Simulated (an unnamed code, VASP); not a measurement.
## Sr: VASP beside the unnamed code

INCAR

```
ALGO = Normal
EDIFF = 1E-7
ENCUT = 520
GGA = PS
ISIF = 2
ISMEAR = 0
LASPH = True
LCHARG = False
LREAL = False
LWAVE = False
NBANDS = 22
NELM = 80
PREC = Accurate
SIGMA = 0.1
```

File KPOINTS:

```
k-points
0
Gamma
  5 5 8
```

The input POSCAR:

```
Sr
1.0
    7.0659520000      0.0000000000      0.0000000000
   -3.5329760000      6.1192940000      0.0000000000
    0.0000000000      0.0000000000      3.8166330000
Sr
3
Direct
    0.0000000000      0.6657830000     -0.0026201104
    0.3342170000      0.3342170000      0.0000000000
    0.6657830000      0.0000000000      0.0000000000
```

Input for the unnamed code:

```yaml
crystal:
  lattice:
    - [7.065952, 0.0, 0.0]
    - [-3.532976, 6.119294, 0.0]
    - [0.0, 0.0, 3.816633]
  atoms:
    - { symbol: Sr, position: [0.0, 0.665783, -0.0026201104481358307] }
    - { symbol: Sr, position: [0.334217, 0.334217, 0.0] }
    - { symbol: Sr, position: [0.665783, 0.0, 0.0] }
basis:
  ecutwfc: 510.0
kpoints:
  mp_grid:
    grid: [5, 5, 8]
hamiltonian:
  xc: pbesol
  pseudopotentials:
    kind: paw
scf:
  occupations:
    method: gaussian
    width: 0.1
output:
  forces: true
```

Alike in both runs: task single point; functional PBEsol; k mesh 5 × 5 × 8; occupations gaussian, width 0.1 eV; no spin polarisation.

```csv
,VASP,unnamed code
version,VASP 6.6.1,unnamed code
potentials or method,"VASP PAW PBE potentials, release 64 (Sr_sv), cutoff 520 eV","plane waves, PAW"
valence electrons in the cell,30,30
```

```tsv
	VASP	unnamed code	unnamed code less VASP
rms of the force components (eV/Å)	0.008	0.008	0.0000
```

VASP's potentials were made for PBE, not for PBEsol. Atom by atom the forces differ by 0.000 eV/Å (rms over components).
